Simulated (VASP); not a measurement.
# TiN (Fm-3m) in VASP: single point with LDA

Aim: the single point of TiN with LDA.

Everything below comes from runs of VASP 6.6.1. Logs are shortened: lines on timing, memory, paths and dates and some standing lists are left out, and cuts for length are marked.

## Step 1: The cell of the first run

The structure is cubic, space group Fm-3m (No. 225). The conventional cell has a = 4.173 Å, b = 4.173 Å, c = 4.173 Å, α = 90.00°, β = 90.00°, γ = 90.00°. Ti (site symmetry m-3m) has 6 N at 2.09 Å within 2.8 Å. N (site symmetry m-3m) has 6 Ti at 2.09 Å within 2.8 Å.

## Step 2: Single point, LDA

INCAR

```
SYSTEM = TiN
PREC = Accurate ; ENCUT = 600
EDIFF = 1E-6 ; ISMEAR = 0
SIGMA = 0.1 ; LREAL = .FALSE.
LASPH = .TRUE. ; NELM = 120
ALGO = Normal ; ISIF = 2
LWAVE = .FALSE. ; LCHARG = .TRUE.
LELF = .TRUE. ; LVHAR = .TRUE.
NBANDS = 16 ; GGA_COMPAT = .FALSE.
```

KPOINTS

```
Automatic mesh
0
G
  8 8 8
  0 0 0
```

POSCAR

```
TiN
1.0
    0.0000000000      2.0864398399      2.0864398399
    2.0864398399      0.0000000000      2.0864398399
    2.0864398399      2.0864398399      0.0000000000
Ti N
1 1
Direct
    0.0000000000      0.0000000000      0.0000000000
    0.5000000000      0.5000000000      0.5000000000
```

Potentials or basis: VASP PAW LDA potentials, release 64 (Ti_sv, N).

The run is started by

```bash
$ cat potpaw_LDA.64/Ti_sv/POTCAR potpaw_LDA.64/N/POTCAR > POTCAR
$ mpirun -np 1 vasp_std > vasp.out
```

OUTCAR:

```text
SYSTEM = TiN
   PREC = Accurate
   ENCUT = 600
   EDIFF = 1E-6
   ISMEAR = 0
   LREAL = .FALSE.
   LASPH = .TRUE.
   NELM = 120
   ISIF = 2

 ion  position               nearest neighbor table
   1  0.000  0.000  0.000-   2 2.09   2 2.09   2 2.09   2 2.09   2 2.09   2 2.09
   2  0.500  0.500  0.500-   1 2.09   1 2.09   1 2.09   1 2.09   1 2.09   1 2.09

  LATTYP: Found a face centered cubic cell.
 ALAT       =     4.1728796798

  Lattice vectors:

 A1 = (   0.0000000000,   2.0864398399,   2.0864398399)
 A2 = (   2.0864398399,   0.0000000000,   2.0864398399)
 A3 = (   2.0864398399,   2.0864398399,   0.0000000000)

Analysis of symmetry for initial positions (statically):
=====================================================================
 Subroutine PRICEL returns:
 Original cell was already a primitive cell.

 Routine SETGRP: Setting up the symmetry group for a
 face centered cubic supercell.

 Subroutine GETGRP returns: Found 48 space group operations
 (whereof 48 operations were pure point group operations)
 out of a pool of 48 trial point group operations.

The static configuration has the point symmetry O_h .

Analysis of symmetry for dynamics (positions and initial velocities):
=====================================================================
 Subroutine PRICEL returns:
 Original cell was already a primitive cell.

 Routine SETGRP: Setting up the symmetry group for a
 face centered cubic supercell.

 Subroutine GETGRP returns: Found 48 space group operations
 (whereof 48 operations were pure point group operations)
 out of a pool of 48 trial point group operations.

The dynamic configuration has the point symmetry O_h .

 Subroutine INISYM returns: Found 48 space group operations
 (whereof 48 operations are pure point group operations),
 and found     1 'primitive' translations

----------------------------------------------------------------------------------------

                                     Primitive cell

  volume of cell :      18.1655

  direct lattice vectors                    reciprocal lattice vectors
     0.000000000  2.086439840  2.086439840    -0.239642663  0.239642663  0.239642663
     2.086439840  0.000000000  2.086439840     0.239642663 -0.239642663  0.239642663
     2.086439840  2.086439840  0.000000000     0.239642663  0.239642663 -0.239642663

  length of vectors
     2.950671519  2.950671519  2.950671519     0.415073268  0.415073268  0.415073268

  position of ions in fractional coordinates (direct lattice)
     0.000000000  0.000000000  0.000000000
     0.500000000  0.500000000  0.500000000

  ion indices of the primitive-cell ions
   primitive index   ion index
                 1           1
                 2           2

----------------------------------------------------------------------------------------

 KPOINTS: Automatic mesh

Automatic generation of k-mesh.
 Grid dimensions read from file:
 generate k-points for:    8    8    8

 Generating k-lattice:

  Cartesian coordinates                     Fractional coordinates (reciprocal lattice)
    -0.029955333  0.029955333  0.029955333     0.125000000  0.000000000  0.000000000
     0.029955333 -0.029955333  0.029955333     0.000000000  0.125000000  0.000000000
     0.029955333  0.029955333 -0.029955333     0.000000000  0.000000000  0.125000000

  Length of vectors
     0.051884159  0.051884159  0.051884159

  Shift w.r.t. Gamma in fractional coordinates (k-lattice)
     0.000000000  0.000000000  0.000000000

 Subroutine IBZKPT returns following result:
 ===========================================

 Found     29 irreducible k-points:

 Following reciprocal coordinates:
            Coordinates               Weight
  0.000000  0.000000  0.000000      1.000000
  0.125000  0.000000  0.000000      8.000000
  0.250000  0.000000  0.000000      8.000000
  0.375000  0.000000  0.000000      8.000000
  0.500000  0.000000  0.000000      4.000000
  0.125000  0.125000  0.000000      6.000000
[... 16 lines left out ...]
  0.500000  0.250000  0.125000     48.000000
 -0.375000  0.250000  0.125000     24.000000
 [... further k-points ...]
   k-points           NKPTS =     29   k-points in BZ     NKDIM =     29   number of bands    NBANDS=     16
   number of dos      NEDOS =    301   number of ions     NIONS =      2
   total plane-waves  NPLWV =  13824
   dimension x,y,z NGX =    24 NGY =   24 NGZ =   24
   dimension x,y,z NGXF=    48 NGYF=   48 NGZF=   48
   ions per type =               1   1
   NGX,Y,Z   is equivalent  to a cutoff of  13.52, 13.52, 13.52 a.u.
   NGXF,Y,Z  is equivalent  to a cutoff of  27.04, 27.04, 27.04 a.u.
 SYSTEM =  TiN
   PREC   = accura    normal or accurate (medium, high low for compatibility)
   ISTART =      0    job   : 0-new  1-cont  2-samecut
   ICHARG =      2    charge: 1-file 2-atom 10-const
   ISPIN  =      1    spin polarized calculation?
   LNONCOLLINEAR =      F non collinear calculations
   LSORBIT =      F    spin-orbit coupling
   LASPH  =      T    aspherical Exc in radial PAW
   ENCUT  =  600.0 eV  44.10 Ry    6.64 a.u.   5.89  5.89  5.89*2*pi/ulx,y,z
   NELM   =    120;   NELMIN=  2; NELMDL= -5     # of ELM steps
   EDIFF  = 0.1E-05   stopping-criterion for ELM
   LREAL  =      F    real-space projection
   EDIFFG = 0.1E-04   stopping-criterion for IOM
   NSW    =      0    number of steps for IOM
   IBRION =     -1    ionic relax: 0-MD 1-quasi-New 2-CG
   NFREE  =      0    steps in history (QN), initial steepest desc. (CG)
   ISIF   =      2    stress and relaxation
   ISYM   =      2    0-nonsym 1-usesym 2-fastsym
   POTIM  = 0.5000    time-step for ionic-motion
   TEBEG  =    0.0;   TEEND  =   0.0 temperature during run
   PSTRESS=    0.0 pullay stress
   NELECT =      17.0000    total number of electrons
   NUPDOWN=      -1.0000    fix difference up-down
   EMIN   =  10.00;   EMAX   =-10.00  energy-range for DOS
   EFERMI =   0.00;   METHOD = LEGACY
   ISMEAR =     0;   SIGMA  =   0.10  broadening in eV -4-tet -1-fermi 0-gaus
   EFERMI_NEDOS =   21; number of points for ismear=-14 and -15
   IALGO  =     38    algorithm
   IMIX   =      4    mixing-type and parameters
     AMIX     =   0.40;   BMIX     =  1.00
     AMIX_MAG =   1.60;   BMIX_MAG =  1.00
  volume/ion in A,a.u.               =       9.08        61.29
  Fermi-wavevector in a.u.,A,eV,Ry     =   1.601309  3.026036 34.887951  2.564192
  Thomas-Fermi vector in A             =   2.698308
   LORBIT       =      0    0 simple, 1 ext, 2 COOP (PROOUT), +10 PAW based schemes
   GGA     = CA    functional components
   LHFCALC =     F    Hartree Fock is set to
   AEXX    =    0.0000 exact exchange contribution
   IVDW    =     0    specifies the selected vdW correction
   LEPSILON=     F    determine dielectric tensor
   LRPA    =     F    only Hartree local field effects (RPA)
 non-spin polarized calculation
 Gauss-broadening in eV      SIGMA  =   0.10
  energy-cutoff  :      600.00
  volume of cell :       18.17
 maximum number of plane-waves:       620
   NGX = 11   NGY = 11   NGZ = 11

 number of electron      16.9999996 magnetization

 Free energy of the ion-electron system (eV)
  ---------------------------------------------------
  ext. energy  EPLUGINS =         0.00000000
  ---------------------------------------------------
  free energy    TOTEN  =       -21.66201058 eV

  energy without entropy =      -21.65358593  energy(sigma->0) =      -21.65779826

 E-fermi :  11.8721     XC(G=0): -13.6422

 val. band max:       11.8651116008   @ k =   0.3750   0.1250   0.0000
 cond. band min:      11.8968021520   @ k =  -0.3750   0.3750   0.1250
 fundamental gap:      0.0316905512
 Fermi energy:        11.8720801057

 k-point     1 :       0.0000    0.0000    0.0000
  band No.  band energies     occupation
      1     -45.2090      2.00000
      2     -21.5258      2.00000
      3     -21.5258      2.00000
      4     -21.5258      2.00000
      5      -5.2773      2.00000
      6       9.7892      2.00000
[... 8 lines left out ...]
     15      25.1836      0.00000
     16      32.3269      0.00000

 k-point     2 :       0.1250    0.0000    0.0000
  band No.  band energies     occupation
      1     -45.1904      2.00000
      2     -21.6494      2.00000
      3     -21.5356      2.00000
      4     -21.5356      2.00000
      5      -4.9471      2.00000
      6       8.3592      2.00000
[... 8 lines left out ...]
     15      25.4156      0.00000
     16      31.8166      0.00000

 k-point     3 :       0.2500    0.0000    0.0000
  band No.  band energies     occupation
      1     -45.1452      2.00000
      2     -21.9382      2.00000
      3     -21.5593      2.00000
      4     -21.5593      2.00000
      5      -4.0843      2.00000
      6       6.1620      2.00000
[... 8 lines left out ...]
     15      25.2098      0.00000
     16      29.9674      0.00000

 k-point     4 :       0.3750    0.0000    0.0000
  band No.  band energies     occupation
      1     -45.0996      2.00000
      2     -22.2149      2.00000
      3     -21.5829      2.00000
      4     -21.5829      2.00000
      5      -3.0545      2.00000
      6       4.2917      2.00000
[... 8 lines left out ...]
     15      25.6226      0.00000
     16      27.7686      0.00000
[... 324 lines left out ...]
 k-point    22 :       0.3750    0.2500    0.1250
  band No.  band energies     occupation
      1     -45.1116      2.00000
      2     -21.9895      2.00000
      3     -21.7017      2.00000
      4     -21.5996      2.00000
      5      -3.7231      2.00000
      6       5.3134      2.00000
[... 8 lines left out ...]
     15      25.2911      0.00000
     16      27.5757      0.00000

 k-point    23 :       0.5000    0.2500    0.1250
  band No.  band energies     occupation
      1     -45.0750      2.00000
      2     -22.1334      2.00000
      3     -21.7733      2.00000
      4     -21.6368      2.00000
      5      -3.1655      2.00000
      6       4.7397      2.00000
[... 8 lines left out ...]
     15      24.9370      0.00000
     16      26.4473      0.00000

 k-point    24 :      -0.3750    0.2500    0.1250
  band No.  band energies     occupation
      1     -45.0598      2.00000
      2     -22.1956      2.00000
      3     -21.7916      2.00000
      4     -21.6599      2.00000
      5      -2.9230      2.00000
      6       4.5034      2.00000
[... 8 lines left out ...]
     15      25.1636      0.00000
     16      26.1847      0.00000

 [... further k-points ...]

------------------------ aborting loop because EDIFF is reached ----------------------------------------

  FORCE on cell =-STRESS in cart. coord.  units (eV):
  Direction    XX          YY          ZZ          XY          YZ          ZX
  --------------------------------------------------------------------------------------
  -------------------------------------------------------------------------------------
  Total        0.1043146      0.1043146      0.1043146     -0.0000000      0.0000000     -0.0000000
  in kB        9.2004318      9.2004318      9.2004318     -0.0000000      0.0000000     -0.0000000
  external PRESSURE =       9.2004318 kB  Pullay stress =       0.0000000 kB

 VOLUME and BASIS-vectors are now :
 -----------------------------------------------------------------------------
  energy-cutoff  :      600.00
  volume of cell :       18.17
      direct lattice vectors                 reciprocal lattice vectors
     0.000000000  2.086439840  2.086439840    -0.239642663  0.239642663  0.239642663
     2.086439840  0.000000000  2.086439840     0.239642663 -0.239642663  0.239642663
     2.086439840  2.086439840  0.000000000     0.239642663  0.239642663 -0.239642663

 POSITION                                       TOTAL-FORCE (eV/Angst)
 -----------------------------------------------------------------------------------
      0.00000      0.00000      0.00000         0.000000     -0.000000     -0.000000
      2.08644      2.08644      2.08644        -0.000000      0.000000      0.000000
 -----------------------------------------------------------------------------------
    total drift:                                0.000000     -0.000000     -0.000000

  FREE ENERGIE OF THE ION-ELECTRON SYSTEM (eV)
  ---------------------------------------------------
  free  energy   TOTEN  =       -21.6620105829 eV

  energy  without entropy=      -21.6535859331  energy(sigma->0) =      -21.65779826
```

Wall time 8.2 s (1 thread of Intel Xeon (Emerald Rapids), shared host); peak memory 0.13 GiB.

Results:

```
Free energy            : -21.6620 eV
Pressure               : 0.9 GPa
Band gap on the k mesh : zero (an odd number of electrons rules out a gap without spin polarisation)
```

Levels at points of the mesh, in eV from the Fermi level:
```tsv
k point	band 5	band 6	band 7	band 8	band 9	band 10	band 11	band 12	band 13	band 14
(0.00, 0.00, 0.00)	-17.15	-2.08	-2.08	-2.08	-0.70	-0.70	-0.70	0.59	0.59	6.12
(0.50, 0.00, 0.00)	-14.40	-8.38	-5.75	-5.75	1.81	1.81	2.55	6.13	6.13	6.34
(0.50, 0.50, 0.00)	-15.71	-5.89	-3.33	-3.27	-3.27	1.75	2.58	2.58	4.04	11.25
```

Caveat: an odd number of electrons without spin polarisation forces a metal; a magnetic or distorted state may lie lower.

The gap in the log of VASP goes by the Fermi energy; the results here count the filled bands.